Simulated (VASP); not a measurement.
Here is a VASP 6.6.1 calculation.

INCAR

```
SYSTEM = Li2ScS2
PREC = Accurate
ENCUT = 750
EDIFF = 1E-6
ISMEAR = 0
SIGMA = 0.2
LREAL = .False.
LASPH = .True.
NELM = 120
ALGO = Normal
ISIF = 2
LWAVE = .False.
LCHARG = .False.
GGA = PE
NBANDS = 22
GGA_COMPAT = .False.
```

KPOINTS

```
regular mesh
0
Gamma
  5 5 3
  0 0 0
```

POSCAR

```
Li2ScS2
1.0
    3.8264819460      0.0000000027      0.0000000000
   -1.9132409753      3.3138305711      0.0000000000
    0.0000000000      0.0000000000      6.3932881914
Li Sc S
2 1 2
Direct
    0.3333333333      0.6666666667      0.1316545052
    0.6666666667      0.3333333333      0.8683454948
    0.0000000000      0.0000000000      0.5000000000
    0.3333333333      0.6666666667      0.7387366421
    0.6666666667      0.3333333333      0.2612633579
```

Potentials or basis: VASP PAW PBE potentials, release 64 (Li_sv, Sc_sv, S).

Launch:

```console
$ cat potpaw_PBE.64/Li_sv/POTCAR potpaw_PBE.64/Sc_sv/POTCAR potpaw_PBE.64/S/POTCAR > POTCAR
$ mpirun -np 1 vasp_std > vasp.out
```

Question: Estimate the band gap on the k mesh.

Answer: Zero (an odd number of electrons rules out a gap without spin polarisation).

Question: Estimate the largest force.

Answer: 0.025 eV/Å.

Question: What does it give for the pressure?

Answer: 0.0 GPa.

Stress tensor (GPa, compression positive):
```
-0.17  0.00  0.00
 0.00 -0.17  0.00
 0.00  0.00  0.25
```

Caveat: the k points lie up to 0.38 Å⁻¹ apart, too coarse for converged energies and pressures of a metal.

Run time: the PBE single point behind this (5 atoms in its input) needed 57 s on one MPI rank of Intel Xeon (Emerald Rapids). The host was shared with other jobs, which can slow a run.
